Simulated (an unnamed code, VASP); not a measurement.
# TiCo: VASP beside the unnamed code

```
CELL_PARAMETERS angstrom
2.98611 0.00000 0.00000
0.00000 2.98611 0.00000
0.00000 0.00000 3.04583
ATOMIC_POSITIONS crystal
Ti 0.00000 0.00000 0.00000
Co 0.50000 0.50000 0.50000
```

Change from the starting cell: strain +0.0200 x Voigt [0, 0, 1, 0, 0, 0], atoms carried along.

Alike in both runs: task single point; functional PBE; k mesh 16 × 16 × 16; occupations gaussian, width 0.15 eV; collinear spin.

|  | VASP | unnamed code |
| --- | --- | --- |
| version | VASP 6.6.1 | unnamed code |
| potentials or method | VASP PAW PBE potentials, release 64 (Ti_sv, Co) | scalar-relativistic, plane waves, PAW |
| plane-wave cutoff (eV) | 520 | 420 |
| valence electrons in the cell | 21 | 29 |

|  | VASP | unnamed code | unnamed code less VASP |
| --- | --- | --- | --- |
| gap on the k mesh at the Fermi level (eV) | none | none | - |
| pressure (GPa) | -3.8 | -3.3 | +0.47 |
| traceless stress, the component that is largest in VASP (GPa) | -1.76 | -1.85 | -0.090 |
| net moment per atom (μB) | 0.43 | 0.44 | +0.006 |
| size of the moment on the site where the two differ most (μB) | 0.97 | 1.01 | +0.036 |

Site moments also hang on the region over which each program counts them. A gap of «none» marks a metal or a gap that the smearing closes. With one functional, cell and mesh, what is left measures potentials, basis and numerics. VASP's potentials hold 21 valence electrons a cell and the unnamed code's 29, so a difference there can come from the potentials and not from the codes.

How long it took:

- unnamed code: 34 s of wall time on 1 thread of an Arm Neoverse V2, started by `dft run input.yaml --threads 1 --pin off --max-ram 2560MiB --backend cpu --events-out ev --progress --plain --runs-dir out`.

Each time is that of a single run on a host shared with other jobs, which can slow it. A time includes anything else that the run computed. The unnamed code was a development build. These times show the scale of the cost.
